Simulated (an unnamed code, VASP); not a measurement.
## Two plane-wave programs on ScAl7N8

INCAR

```
PREC = Accurate
ENCUT = 520
EDIFF = 1E-6
ISMEAR = 0
SIGMA = 0.01
LREAL = Auto
LASPH = True
NELM = 100
ALGO = Normal
ISIF = 2
LWAVE = False
LCHARG = False
GGA = PS
NBANDS = 50
```

KPOINTS

```
Automatic mesh
0
Gamma
  8 8 8
```

File POSCAR:

```
ScAl7N8
1.0
    3.1653422355     -0.0036692232      5.0137448911
    3.1653422355      0.0036692232     -5.0137448911
   -3.1653422355      5.4897603854     -0.0040086529
Sc Al N
1 7 8
Direct
    0.1398091304      0.1937643600      0.3335734814
    0.1403732194      0.1935873694      0.8333998752
    0.6399697891      0.6931004651      0.3330702452
    0.6398125147      0.6930266648      0.8333998752
    0.0568706105      0.6098879958      0.1663221517
    0.5564341468      0.1094515322      0.1663221517
    0.0566241297      0.6104900933      0.6671142320
    0.5571804047      0.1096396934      0.6668201071
    0.3853634904      0.9481885019      0.3335519833
    0.8845395661      0.4487120721      0.3332516292
    0.3843114792      0.9493974826      0.8332504805
    0.8838530069      0.4489390103      0.8332504805
    0.3015123667      0.3668216731      0.1656042968
    0.3012652347      0.3674515409      0.6687167846
    0.7987826147      0.8640919211      0.1656042968
    0.8012982959      0.8654496240      0.6667479289
```

Input for the unnamed code:

```yaml
crystal:
  lattice:
    - [3.1653422355, -0.0036692232, 5.0137448911]
    - [3.1653422355, 0.0036692232, -5.0137448911]
    - [-3.1653422355, 5.4897603854, -0.0040086529]
  atoms:
    - { symbol: Sc, position: [0.1398091304, 0.19376436, 0.3335734814] }
    - { symbol: Al, position: [0.1403732194, 0.1935873694, 0.8333998752] }
    - { symbol: Al, position: [0.6399697891, 0.6931004651, 0.3330702452] }
    - { symbol: Al, position: [0.6398125147, 0.6930266648, 0.8333998752] }
    - { symbol: Al, position: [0.0568706105, 0.6098879958, 0.1663221517] }
    - { symbol: Al, position: [0.5564341468, 0.1094515322, 0.1663221517] }
    - { symbol: Al, position: [0.0566241297, 0.6104900933, 0.667114232] }
    - { symbol: Al, position: [0.5571804047, 0.1096396934, 0.6668201071] }
    - { symbol: "N", position: [0.3853634904, 0.9481885019, 0.3335519833] }
    - { symbol: "N", position: [0.8845395661, 0.4487120721, 0.3332516292] }
    - { symbol: "N", position: [0.3843114792, 0.9493974826, 0.8332504805] }
    - { symbol: "N", position: [0.8838530069, 0.4489390103, 0.8332504805] }
    - { symbol: "N", position: [0.3015123667, 0.3668216731, 0.1656042968] }
    - { symbol: "N", position: [0.3012652347, 0.3674515409, 0.6687167846] }
    - { symbol: "N", position: [0.7987826147, 0.8640919211, 0.1656042968] }
    - { symbol: "N", position: [0.8012982959, 0.865449624, 0.6667479289] }
basis:
  ecutwfc: 420
  xc_grid: 2
kpoints:
  mp_grid: { grid: [8, 8, 8] }
hamiltonian:
  xc: pbesol
  pseudopotentials: { kind: paw, paw: { folder: soft_1 } }
scf:
  occupations: { method: fixed }
output:
  forces: true
  stress: true
  eigenvalues: true
  polarization: {}
```

Change from the starting cell: atoms moved along the polar distortion.

Alike in both runs: task single point; functional PBEsol; k mesh 8 × 8 × 8; no spin polarisation.

```csv
,VASP,unnamed code
version,VASP 6.6.1,unnamed code
potentials or method,"VASP PAW PBE potentials, release 64 (Sc_sv, Al, N)","scalar-relativistic, plane waves, PAW"
plane-wave cutoff (eV),520,420
occupations,"gaussian, width 0.01 eV",fixed
valence electrons in the cell,72,72
```

VASP gave:

- gap on the k mesh at the Fermi level (eV): 2.34
- least direct gap on the mesh (eV): 2.34
- pressure (GPa): 8.2
- traceless stress, the component that is largest in VASP (GPa): -21.96
- rms of the force components (eV/Å): 1.064

Q: Estimate the unnamed code's values.

A: gap on the k mesh at the Fermi level (eV): 2.33; least direct gap on the mesh (eV): 2.33; pressure (GPa): 7.9; traceless stress, the component that is largest in VASP (GPa): -21.59; rms of the force components (eV/Å): 1.031.

VASP's potentials were made for PBE, not for PBEsol, and the unnamed code warns of the same on its side. Atom by atom the forces differ by 0.033 eV/Å (rms over components).

Run times:

- unnamed code: 59 s of wall time on 8 threads of an Intel Xeon Platinum 8259CL (Skylake/Cascade Lake), started by `dft run input.yaml --threads 8 --pin off --max-ram 24576MiB --backend cpu --events-out ev --progress --plain --runs-dir out`.

Each run was timed once on a host shared with other jobs, which can slow it. A run may also have computed things that aren't shown. The unnamed code was a development build.
